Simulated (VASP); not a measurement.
# Na (Pm-3m) in VASP: relaxation of cell and atoms with LDA

Aim: the relaxation of cell and atoms of Na with LDA.

All numbers are computed with VASP 6.6.1; they aren't measurements. Logs are shortened: lines on timing, memory, paths and dates and some standing lists are left out, and cuts for length are marked.

## Step 1: The cell of the first run

It takes space group Pm-3m (No. 221, cubic). The conventional cell has a = 3.510 Å, b = 3.510 Å, c = 3.510 Å, α = 90.00°, β = 90.00°, γ = 90.00°. Na (site symmetry m-3m) has 6 Na at 3.51 Å within 4.6 Å.

This isn't the form of Na at room conditions, which is bcc.

## Step 2: Relaxation of cell and atoms, LDA

Contents of INCAR:

```
PREC = Accurate ; ENCUT = 500
EDIFF = 1E-7 ; ISMEAR = -1
SIGMA = 0.05 ; LREAL = False
LASPH = True ; NELM = 120
ALGO = Normal ; ISIF = 3
LWAVE = False ; LCHARG = False
GGA = CA ; IBRION = 2
NSW = 80 ; EDIFFG = -0.03
GGA_COMPAT = False ; NELMIN = 4
```

Contents of KPOINTS:

```
regular mesh
0
Gamma
  7 7 7
```

Contents of POSCAR:

```
Na
1.0
    3.5100000000      0.0000000000      0.0000000000
    0.0000000000      3.5100000000      0.0000000000
    0.0000000000      0.0000000000      3.5100000000
Na
1
Direct
    0.0000000000      0.0000000000      0.0000000000
```

Potentials or basis: VASP PAW LDA potentials, release 64 (Na_pv).

Started as:

```bash
> cat potpaw_LDA.64/Na_pv/POTCAR > POTCAR
> mpirun -np 1 vasp_std > vasp.out
```

OUTCAR:

```text
PREC = Accurate
   ENCUT = 500
   EDIFF = 1E-7
   ISMEAR = -1
   LREAL = False
   LASPH = True
   NELM = 120
   ISIF = 3
   GGA = CA
   IBRION = 2
   NSW = 80
   EDIFFG = -0.03
   NELMIN = 4

 ion  position               nearest neighbor table
   1  0.000  0.000  0.000-

  LATTYP: Found a simple cubic cell.
 ALAT       =     3.5100000000

  Lattice vectors:

 A1 = (   3.5100000000,   0.0000000000,   0.0000000000)
 A2 = (   0.0000000000,   3.5100000000,   0.0000000000)
 A3 = (   0.0000000000,   0.0000000000,   3.5100000000)

Analysis of symmetry for initial positions (statically):
=====================================================================
 Subroutine PRICEL returns:
 Original cell was already a primitive cell.

 Routine SETGRP: Setting up the symmetry group for a
 simple cubic supercell.

 Subroutine GETGRP returns: Found 48 space group operations
 (whereof 48 operations were pure point group operations)
 out of a pool of 48 trial point group operations.

The static configuration has the point symmetry O_h .

Analysis of symmetry for dynamics (positions and initial velocities):
=====================================================================
 Subroutine PRICEL returns:
 Original cell was already a primitive cell.

 Routine SETGRP: Setting up the symmetry group for a
 simple cubic supercell.

 Subroutine GETGRP returns: Found 48 space group operations
 (whereof 48 operations were pure point group operations)
 out of a pool of 48 trial point group operations.

The dynamic configuration has the point symmetry O_h .

 Subroutine INISYM returns: Found 48 space group operations
 (whereof 48 operations are pure point group operations),
 and found     1 'primitive' translations

----------------------------------------------------------------------------------------

                                     Primitive cell

  volume of cell :      43.2436

  direct lattice vectors                    reciprocal lattice vectors
     3.510000000  0.000000000  0.000000000     0.284900285  0.000000000  0.000000000
     0.000000000  3.510000000  0.000000000     0.000000000  0.284900285  0.000000000
     0.000000000  0.000000000  3.510000000     0.000000000  0.000000000  0.284900285

  length of vectors
     3.510000000  3.510000000  3.510000000     0.284900285  0.284900285  0.284900285

  position of ions in fractional coordinates (direct lattice)
     0.000000000  0.000000000  0.000000000
[... 75 lines left out ...]
   IBRION =      2    ionic relax: 0-MD 1-quasi-New 2-CG
   NFREE  =      1    steps in history (QN), initial steepest desc. (CG)
   ISIF   =      3    stress and relaxation
   ISYM   =      2    0-nonsym 1-usesym 2-fastsym
   POTIM  = 0.5000    time-step for ionic-motion
   TEBEG  =    0.0;   TEEND  =   0.0 temperature during run
   PSTRESS=    0.0 pullay stress
   NELECT =       7.0000    total number of electrons
   NUPDOWN=      -1.0000    fix difference up-down
   EMIN   =  10.00;   EMAX   =-10.00  energy-range for DOS
   EFERMI =   0.00;   METHOD = LEGACY
   ISMEAR =    -1;   SIGMA  =   0.05  broadening in eV -4-tet -1-fermi 0-gaus
   EFERMI_NEDOS =   21; number of points for ismear=-14 and -15
   IALGO  =     38    algorithm
   IMIX   =      4    mixing-type and parameters
     AMIX     =   0.40;   BMIX     =  1.00
     AMIX_MAG =   1.60;   BMIX_MAG =  1.00
  volume/ion in A,a.u.               =      43.24       291.82
  Fermi-wavevector in a.u.,A,eV,Ry     =   0.892210  1.686032 10.830763  0.796039
  Thomas-Fermi vector in A             =   2.014130
   LORBIT       =      0    0 simple, 1 ext, 2 COOP (PROOUT), +10 PAW based schemes
   GGA     = CA    functional components
   LHFCALC =     F    Hartree Fock is set to
   AEXX    =    0.0000 exact exchange contribution
   IVDW    =     0    specifies the selected vdW correction
   LEPSILON=     F    determine dielectric tensor
   LRPA    =     F    only Hartree local field effects (RPA)
 conjugate gradient relaxation of ions
 non-spin polarized calculation
  energy-cutoff  :      500.00
  volume of cell :       43.24
 maximum number of plane-waves:      1110
 NGX is ok and might be reduce to    28

--------------------------------------- Ionic step        1  -------------------------------------------

 number of electron       6.9999995 magnetization

 Free energy of the ion-electron system (eV)
  ---------------------------------------------------
  ext. energy  EPLUGINS =         0.00000000
  ---------------------------------------------------
  free energy    TOTEN  =        -1.31161308 eV

  energy without entropy =       -1.30940283  energy(sigma->0) =       -1.31050796

------------------------ aborting loop because EDIFF is reached ----------------------------------------

  FORCE on cell =-STRESS in cart. coord.  units (eV):
  Direction    XX          YY          ZZ          XY          YZ          ZX
  --------------------------------------------------------------------------------------
  -------------------------------------------------------------------------------------
  Total       -0.2771786     -0.2771786     -0.2771786      0.0000000      0.0000000     -0.0000000
  in kB      -10.2694919    -10.2694919    -10.2694919      0.0000000      0.0000000     -0.0000000
  external PRESSURE =     -10.2694919 kB  Pullay stress =       0.0000000 kB
[... 22 lines left out ...]
--------------------------------------- Ionic step        2  -------------------------------------------

 number of electron       6.9999994 magnetization

 E-fermi :  -0.1804     XC(G=0):  -6.4054

 val. band max:       -0.3493680483   @ k =   0.4286   0.1429   0.1429
 cond. band min:      -0.0968848338   @ k =   0.2857   0.2857   0.2857
 fundamental gap:      0.2524832144
 Fermi energy:        -0.1804475080

 k-point     1 :       0.0000    0.0000    0.0000
  band No.  band energies     occupation
      1     -25.2971      2.00000
      2     -25.2971      2.00000
      3     -25.2971      2.00000
      4      -3.1853      2.00000
      5       7.8679      0.00000
      6       7.8679      0.00000
      7       9.0027      0.00000
[... 257 lines left out ...]
--------------------------------------- Ionic step        4  -------------------------------------------

 number of electron       6.9999991 magnetization

 Free energy of the ion-electron system (eV)
  ---------------------------------------------------
  ext. energy  EPLUGINS =         0.00000000
  ---------------------------------------------------
  free energy    TOTEN  =        -1.33987244 eV

  energy without entropy =       -1.33812299  energy(sigma->0) =       -1.33899771

 E-fermi :   0.2543     XC(G=0):  -6.8458

 val. band max:        0.0689792978   @ k =   0.4286   0.1429   0.1429
 cond. band min:       0.3481691220   @ k =   0.2857   0.2857   0.2857
 fundamental gap:      0.2791898242
 Fermi energy:         0.2543207248

 k-point     1 :       0.0000    0.0000    0.0000
  band No.  band energies     occupation
      1     -24.7753      2.00000
      2     -24.7753      2.00000
      3     -24.7753      2.00000
      4      -3.0803      2.00000
      5       8.9571      0.00000
      6       8.9571      0.00000
      7      10.4858      0.00000
[... 216 lines left out ...]
  FREE ENERGIE OF THE ION-ELECTRON SYSTEM (eV)
  ---------------------------------------------------
  free  energy   TOTEN  =        -1.3398724409 eV

  energy  without entropy=       -1.3381229856  energy(sigma->0) =       -1.33899771

 reached required accuracy - stopping structural energy minimisation
```

OSZICAR:

```text
N       E                     dE             d eps       ncg     rms          rms(c)
DAV:   1     0.205460106910E+02    0.20546E+02   -0.36950E+03   280   0.750E+02
DAV:   2    -0.883581168088E+00   -0.21430E+02   -0.21425E+02   280   0.138E+02
DAV:   3    -0.130931444059E+01   -0.42573E+00   -0.42573E+00   378   0.286E+01
[... 30 lines left out ...]
DAV:   3    -0.134065815007E+01    0.11497E-01   -0.17164E-02   280   0.263E+00    0.691E-02
DAV:   4    -0.133989795053E+01    0.76020E-03   -0.61549E-04   294   0.579E-01    0.835E-03
DAV:   5    -0.133987358935E+01    0.24361E-04   -0.24694E-05   294   0.117E-01    0.241E-03
DAV:   6    -0.133987244784E+01    0.11415E-05   -0.69701E-07   329   0.185E-02    0.184E-04
DAV:   7    -0.133987244091E+01    0.69375E-08   -0.91616E-09   147   0.196E-03
   4 F= -.13398724E+01 E0= -.13389977E+01  d E =-.282594E-01
```

Wall time 12 s (1 thread of Intel Xeon 8481C, shared host); peak memory 0.13 GiB.

What came out:

| Property | Result |
| --- | --- |
| Free energy | -1.3399 eV |
| Relaxed volume | 35.44 Å³/atom |
| Relaxed cell | a = 3.285 Å, b = 3.285 Å, c = 3.285 Å, α = 90.00°, β = 90.00°, γ = 90.00° |
| Space group after relaxing (to 0.1 Å) | Pm-3m (No. 221) |
| Energy gained by relaxing | 28.3 meV/atom |
| Ionic steps | 4 |
| Pressure after relaxing | 0.0 GPa |
| Band gap on the k mesh | zero (an odd number of electrons rules out a gap without spin polarisation) |

Step by step:
```tsv
step	energy change (eV)	largest force (eV/Å)	pressure (GPa)	volume (Å³)
1	0.0000	0.0000	-1.03	43.24
2	-0.0101	0.0000	-0.89	41.53
3	-0.0275	0.0000	-0.21	36.67
4	-0.0283	0.0000	0.01	35.44
```

Final structure:
```yaml
crystal:
  lattice:
    - [3.28458, 0.00000, 0.00000]
    - [0.00000, 3.28458, 0.00000]
    - [0.00000, 0.00000, 3.28458]
  atoms:
    - { symbol: Na, position: [0.00000, 0.00000, 0.00000] }
```

Caveat: the volume moved by over 15 % at a fixed basis, so the end points are rough.

The gap in the log of VASP goes by the Fermi energy; the results here count the filled bands.